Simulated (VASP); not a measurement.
# Nb3WC4 (I-43m) in VASP: single point with PBE

Aim: the single point of Nb3WC4 with PBE.

Everything below comes from runs of VASP 6.6.1. Logs are shortened: lines on timing, memory, paths and dates and some standing lists are left out, and cuts for length are marked.

## Step 1: The cell of the first run

Symmetry: I-43m, No. 217, cubic system. The conventional cell has a = 5.676 Å, b = 5.676 Å, c = 5.676 Å, α = 90.00°, β = 90.00°, γ = 90.00°. Within 3.1 Å of Nb (site symmetry -42m) lie 8 C at 2.35 to 2.64 Å and 4 Nb at 2.84 Å and 2 W at 2.84 Å. Within 2.7 Å of W (site symmetry -43m) lie 4 C at 2.02 Å. C (site symmetry 3m) has 1 W at 2.02 Å and 6 Nb at 2.35 to 2.64 Å within 2.7 Å.

The cell was built from a structure type or drawn by symmetry, and may not be a known phase.

## Step 2: Single point, PBE

File INCAR:

```
PREC = Accurate
ENCUT = 600
EDIFF = 1E-6
ISMEAR = 0
SIGMA = 0.2
LREAL = False
LASPH = True
NELM = 120
ALGO = Normal
ISIF = 2
LWAVE = False
LCHARG = False
GGA = PE
NBANDS = 44
GGA_COMPAT = False
```

File KPOINTS:

```
Automatic mesh
0
Gamma
  4 4 4
```

File POSCAR:

```
Nb3WC4
1.0
   -2.8380379207      2.8380379207      2.8380379207
    2.8380379207     -2.8380379207      2.8380379207
    2.8380379207      2.8380379207     -2.8380379207
Nb W C
3 1 4
Direct
    0.0000000000      0.5000000000      0.5000000000
    0.5000000000      0.0000000000      0.5000000000
    0.5000000000      0.5000000000      0.0000000000
    0.0000000000      0.0000000000      0.0000000000
    0.4103418567      0.4103418567      0.4103418567
    0.5896581433      0.0000000000      0.0000000000
    0.0000000000      0.0000000000      0.5896581433
    0.0000000000      0.5896581433      0.0000000000
```

Potentials or basis: VASP PAW PBE potentials, release 64 (Nb_sv, W_sv, C).

The run is started by

```console
> cat potpaw_PBE.64/Nb_sv/POTCAR potpaw_PBE.64/W_sv/POTCAR potpaw_PBE.64/C/POTCAR > POTCAR
> mpirun -np 1 vasp_std > vasp.out
```

OUTCAR:

```text
PREC = Accurate
   ENCUT = 600
   EDIFF = 1E-6
   ISMEAR = 0
   LREAL = False
   LASPH = True
   NELM = 120
   ISIF = 2
   GGA = PE

 ion  position               nearest neighbor table
   1  0.000  0.500  0.500-   5 2.35   7 2.35   8 2.35   6 2.35   3 2.84   4 2.84   4 2.84   2 2.84
                             3 2.84   2 2.84
   2  0.500  0.000  0.500-   5 2.35   6 2.35   7 2.35   8 2.35   3 2.84   4 2.84   3 2.84   4 2.84
                             1 2.84   1 2.84
   3  0.500  0.500  0.000-   5 2.35   6 2.35   8 2.35   7 2.35   2 2.84   4 2.84   2 2.84   1 2.84
                             4 2.84   1 2.84
   4  0.000  0.000  0.000-   5 2.02   6 2.02   7 2.02   8 2.02   2 2.84   3 2.84   1 2.84   1 2.84
                             2 2.84   3 2.84
   5  0.410  0.410  0.410-   4 2.02   2 2.35   3 2.35   1 2.35
   6  0.590  0.000  0.000-   4 2.02   1 2.35   2 2.35   3 2.35
   7  0.000  0.000  0.590-   4 2.02   3 2.35   1 2.35   2 2.35
   8  0.000  0.590  0.000-   4 2.02   2 2.35   1 2.35   3 2.35

  LATTYP: Found a body centered cubic cell.
 ALAT       =     5.6760758414

  Lattice vectors:

 A1 = (  -2.8380379207,   2.8380379207,   2.8380379207)
 A2 = (   2.8380379207,  -2.8380379207,   2.8380379207)
 A3 = (   2.8380379207,   2.8380379207,  -2.8380379207)

Analysis of symmetry for initial positions (statically):
=====================================================================
 Subroutine PRICEL returns:
 Original cell was already a primitive cell.

 Routine SETGRP: Setting up the symmetry group for a
 body centered cubic supercell.

 Subroutine GETGRP returns: Found 24 space group operations
 (whereof 24 operations were pure point group operations)
 out of a pool of 48 trial point group operations.

The static configuration has the point symmetry T_d .

Analysis of symmetry for dynamics (positions and initial velocities):
=====================================================================
 Subroutine PRICEL returns:
 Original cell was already a primitive cell.

 Routine SETGRP: Setting up the symmetry group for a
 body centered cubic supercell.

 Subroutine GETGRP returns: Found 24 space group operations
 (whereof 24 operations were pure point group operations)
 out of a pool of 48 trial point group operations.

The dynamic configuration has the point symmetry T_d .

 Subroutine INISYM returns: Found 24 space group operations
[... 95 lines left out ...]
   NSW    =      0    number of steps for IOM
   IBRION =     -1    ionic relax: 0-MD 1-quasi-New 2-CG
   NFREE  =      0    steps in history (QN), initial steepest desc. (CG)
   ISIF   =      2    stress and relaxation
   ISYM   =      2    0-nonsym 1-usesym 2-fastsym
   POTIM  = 0.5000    time-step for ionic-motion
   TEBEG  =    0.0;   TEEND  =   0.0 temperature during run
   PSTRESS=    0.0 pullay stress
   NELECT =      69.0000    total number of electrons
   NUPDOWN=      -1.0000    fix difference up-down
   EMIN   =  10.00;   EMAX   =-10.00  energy-range for DOS
   EFERMI =   0.00;   METHOD = LEGACY
   ISMEAR =     0;   SIGMA  =   0.20  broadening in eV -4-tet -1-fermi 0-gaus
   EFERMI_NEDOS =   21; number of points for ismear=-14 and -15
   IALGO  =     38    algorithm
   IMIX   =      4    mixing-type and parameters
     AMIX     =   0.40;   BMIX     =  1.00
     AMIX_MAG =   1.60;   BMIX_MAG =  1.00
  volume/ion in A,a.u.               =      11.43        77.13
  Fermi-wavevector in a.u.,A,eV,Ry     =   1.490458  2.816557 30.224857  2.221464
  Thomas-Fermi vector in A             =   2.603237
   LORBIT       =      0    0 simple, 1 ext, 2 COOP (PROOUT), +10 PAW based schemes
   GGA     = PE    functional components
   LHFCALC =     F    Hartree Fock is set to
   AEXX    =    0.0000 exact exchange contribution
   IVDW    =     0    specifies the selected vdW correction
   LEPSILON=     F    determine dielectric tensor
   LRPA    =     F    only Hartree local field effects (RPA)
 non-spin polarized calculation
 Gauss-broadening in eV      SIGMA  =   0.20
  energy-cutoff  :      600.00
  volume of cell :       91.44
 maximum number of plane-waves:      3076
   NGX = 19   NGY = 19   NGZ = 19

 number of electron      69.0000002 magnetization

 Free energy of the ion-electron system (eV)
  ---------------------------------------------------
  ext. energy  EPLUGINS =         0.00000000
  ---------------------------------------------------
  free energy    TOTEN  =       -77.53773647 eV

  energy without entropy =      -77.48208836  energy(sigma->0) =      -77.50991242

 E-fermi :  11.2076     XC(G=0): -13.0274

 val. band max:       11.0951251631   @ k =   0.2500   0.2500   0.0000
 cond. band min:      11.2797763048   @ k =   0.5000   0.0000   0.0000
 fundamental gap:      0.1846511417
 Fermi energy:        11.2076241995

 k-point     1 :       0.0000    0.0000    0.0000
  band No.  band energies     occupation
      1     -62.5286      2.00000
      2     -43.9689      2.00000
      3     -43.7939      2.00000
      4     -43.7939      2.00000
      5     -26.9590      2.00000
      6     -26.9590      2.00000
[... 365 lines left out ...]
     43      16.2170      0.00000
     44      16.2240      0.00000

------------------------ aborting loop because EDIFF is reached ----------------------------------------

  FORCE on cell =-STRESS in cart. coord.  units (eV):
  Direction    XX          YY          ZZ          XY          YZ          ZX
  --------------------------------------------------------------------------------------
  -------------------------------------------------------------------------------------
  Total       -0.3949647     -0.3949647     -0.3949647      0.0000000      0.0000000     -0.0000000
  in kB       -6.9207680     -6.9207680     -6.9207680      0.0000000      0.0000000     -0.0000000
  external PRESSURE =      -6.9207680 kB  Pullay stress =       0.0000000 kB

 VOLUME and BASIS-vectors are now :
 -----------------------------------------------------------------------------
  energy-cutoff  :      600.00
  volume of cell :       91.44
      direct lattice vectors                 reciprocal lattice vectors
    -2.838037921  2.838037921  2.838037921     0.000000000  0.176178055  0.176178055
     2.838037921 -2.838037921  2.838037921     0.176178055  0.000000000  0.176178055
     2.838037921  2.838037921 -2.838037921     0.176178055  0.176178055  0.000000000

 POSITION                                       TOTAL-FORCE (eV/Angst)
 -----------------------------------------------------------------------------------
      2.83804      0.00000      0.00000        -0.000000      0.000000      0.000000
      0.00000      2.83804      0.00000        -0.000000      0.000000      0.000000
      0.00000      0.00000      2.83804        -0.000000      0.000000      0.000000
      0.00000      0.00000      0.00000        -0.000000      0.000000     -0.000000
      1.16457      1.16457      1.16457         0.027674      0.027674      0.027674
     -1.67347      1.67347      1.67347         0.027674     -0.027674     -0.027674
      1.67347      1.67347     -1.67347        -0.027674     -0.027674      0.027674
      1.67347     -1.67347      1.67347        -0.027674      0.027674     -0.027674
 -----------------------------------------------------------------------------------
    total drift:                                0.000002      0.000002      0.000002

  FREE ENERGIE OF THE ION-ELECTRON SYSTEM (eV)
  ---------------------------------------------------
  free  energy   TOTEN  =       -77.5377364688 eV

  energy  without entropy=      -77.4820883614  energy(sigma->0) =      -77.50991242
```

Wall time 84 s (1 thread of AMD EPYC 7R13, shared host); peak memory 0.22 GiB.

Results:

```
Free energy            : -77.5377 eV
Pressure               : -0.7 GPa
Largest force          : 0.048 eV/Å
Band gap on the k mesh : zero (an odd number of electrons rules out a gap without spin polarisation)
```

Forces in eV/Å, atoms in the order of the input:
```
Nb   0.000  0.000  0.000
Nb   0.000  0.000  0.000
Nb   0.000  0.000  0.000
W    0.000  0.000  0.000
C    0.028  0.028  0.028
C    0.028 -0.028 -0.028
C   -0.028 -0.028  0.028
C   -0.028  0.028 -0.028
```

Levels at points of the mesh, in eV from the Fermi level:
| k point | band 31 | band 32 | band 33 | band 34 | band 35 | band 36 | band 37 | band 38 |
| --- | --- | --- | --- | --- | --- | --- | --- | --- |
| (0.00, 0.00, 0.00) | -2.20 | -1.21 | -1.21 | -1.21 | 1.36 | 1.36 | 1.36 | 2.90 |
| (0.50, 0.00, 0.00) | -1.59 | -1.02 | -0.98 | 0.07 | 0.22 | 0.50 | 0.71 | 1.63 |
| (0.50, 0.50, 0.50) | -2.15 | -2.15 | -1.94 | -1.94 | -1.94 | 3.60 | 3.60 | 3.60 |

Caveat: the k points lie up to 0.39 Å⁻¹ apart, too coarse for converged energies and pressures of a metal; spin-orbit coupling is left out, which moves the levels of the heavy elements.
